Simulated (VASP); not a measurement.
Wanted: the native input for a VASP 6.6.1 run.

- Task: single point
- Functional: PBE
- Potentials or basis: VASP PAW PBE potentials, release 64 (K_sv, Pd, Se, I)
- Cutoff: 500 eV
- k mesh: 6 × 6 × 2
- Occupations: gaussian, width 0.1 eV
- Spin: no spin polarisation
- Dipole correction: no
- Further INCAR settings: ALGO = Normal; EDIFF = 1e-06; NBANDS = 33

The structure of KPd2Se2I lies in POSCAR:

```
KPd2Se2I
1.0
    4.1902160295      0.0000000000      0.0000000000
   -2.0951080148      3.6288335289      0.0000000000
    0.0000000000      0.0000000000     10.4383826191
K Pd Se I
1 2 2 1
Direct
    0.0000000000      0.0000000000      0.0356737408
    0.3333333333      0.6666666667      0.3262676246
    0.0000000000      0.0000000000      0.4725673223
    0.6666666667      0.3333333333      0.2799214055
    0.3333333333      0.6666666667      0.5675212829
    0.6666666667      0.3333333333      0.8180475939
```

The cell was generated, and may not be a known phase.

One way to write it, as run:

INCAR

```
SYSTEM = KPd2Se2I
PREC = Accurate ; ENCUT = 500
EDIFF = 1E-6 ; ISMEAR = 0
SIGMA = 0.1 ; LREAL = .FALSE.
LASPH = .TRUE. ; NELM = 120
ALGO = Normal ; ISIF = 2
LWAVE = .FALSE. ; LCHARG = .FALSE.
GGA = PE ; NBANDS = 33
GGA_COMPAT = .FALSE.
```

KPOINTS

```
Automatic mesh
0
G
  6 6 2
  0 0 0
```

Potentials or basis: VASP PAW PBE potentials, release 64 (K_sv, Pd, Se, I).

The run is started by

```bash
$ cat potpaw_PBE.64/K_sv/POTCAR potpaw_PBE.64/Pd/POTCAR potpaw_PBE.64/Se/POTCAR potpaw_PBE.64/I/POTCAR > POTCAR
$ mpirun -np 1 vasp_std > vasp.out
```

It gave:

The pressure is 0.5 GPa and the largest force is 0.293 eV/Å. The band gap on the k mesh is zero (bands 24 and 25 overlap by 0.95 eV).

Caveat: spin-orbit coupling is left out, which moves the levels of the heavy elements.

Wall time 100 s on 1 thread of Intel(R) Xeon(R) Processor (Emerald Rapids) (shared host), peak memory 0.31 GiB.
